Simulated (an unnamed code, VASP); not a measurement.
# Two plane-wave programs on CaSe

The input POSCAR:

```
CaSe
1.0
    0.0000000000      2.9755767295      2.9755767295
    2.9755767295      0.0000000000      2.9755767295
    2.9755767295      2.9755767295      0.0000000000
Se Ca
1 1
Direct
    0.5000000000      0.5000000000      0.5000000000
    0.0000000000      0.0000000000      0.0000000000
```

The input INCAR.step1:

```
SYSTEM = CaSe
  PREC = Accurate
  ENCUT = 520
  EDIFF = 1E-5
  ISMEAR = -1
  SIGMA = 0.05
  LREAL = .FALSE.
  LASPH = .TRUE.
  NELM = 60
  ALGO = Normal
  ISIF = 2
  LWAVE = .TRUE.
  NBANDS = 15
  GGA = PE
```

INCAR.step2

```
SYSTEM = CaSe
  PREC = Accurate
  ENCUT = 520
  EDIFF = 1E-6
  ISMEAR = -1
  SIGMA = 0.05
  LREAL = .FALSE.
  LASPH = .TRUE.
  NELM = 60
  ALGO = Normal
  ISIF = 2
  LWAVE = .FALSE.
  LCHARG = .TRUE.
  GGA = PE
  LHFCALC = .TRUE.
  AEXX = 0.25
  PRECFOCK = Normal
  LELF = .TRUE.
  LVHAR = .TRUE.
  NBANDS = 15
  ISTART = 1
```

KPOINTS

```
regular mesh
0
G
  6 6 6
  0 0 0
```

File input:

```
crystal:
  lattice:
    - [0.0, 2.9755767295, 2.9755767295]
    - [2.9755767295, 0.0, 2.9755767295]
    - [2.9755767295, 2.9755767295, 0.0]
  atoms:
    - { symbol: Se, position: [0.5, 0.5, 0.5] }
    - { symbol: Ca, position: [0.0, 0.0, 0.0] }
hamiltonian:
  xc: pbe0
  pseudopotentials: { kind: paw }
kpoints:
  mp_grid: { grid: [6, 6, 6] }
scf:
  occupations: { method: fermi_dirac, width: 0.05 }
output:
  forces: true
  stress: true
  eigenvalues: true
```

Alike in both runs: task single point; functional PBE0; k mesh 6 × 6 × 6; occupations fermi-dirac, width 0.05 eV; no spin polarisation.

|  | VASP | unnamed code |
| --- | --- | --- |
| version | VASP 6.6.1 | unnamed code |
| potentials or method | VASP PAW PBE potentials, release 64 (Se, Ca_sv) | unnamed-code PAW |
| plane-wave cutoff (eV) | 520 | 420 |
| valence electrons in the cell | 16 | 26 |

The unnamed code gave:

| Property | Result |
| --- | --- |
| gap on the k mesh at the Fermi level (eV) | 3.70 |
| least direct gap on the mesh (eV) | 4.75 |
| pressure (GPa) | -0.3 |

Task: Estimate VASP's values.

Result: gap on the k mesh at the Fermi level (eV): 3.72; least direct gap on the mesh (eV): 4.76; pressure (GPa): -0.2.

VASP's potentials hold 16 valence electrons a cell and the unnamed code's 26, so a difference there can come from the potentials and not from the codes.

Time and hardware:

- unnamed code: 21 s of wall time on 1 NVIDIA H100 GPU, with 2 threads of an AMD EPYC 7R13 (Zen 3).

Each time is that of a single run on a shared host, so it is rough. A time includes anything else that the run computed. The unnamed code was a development build.
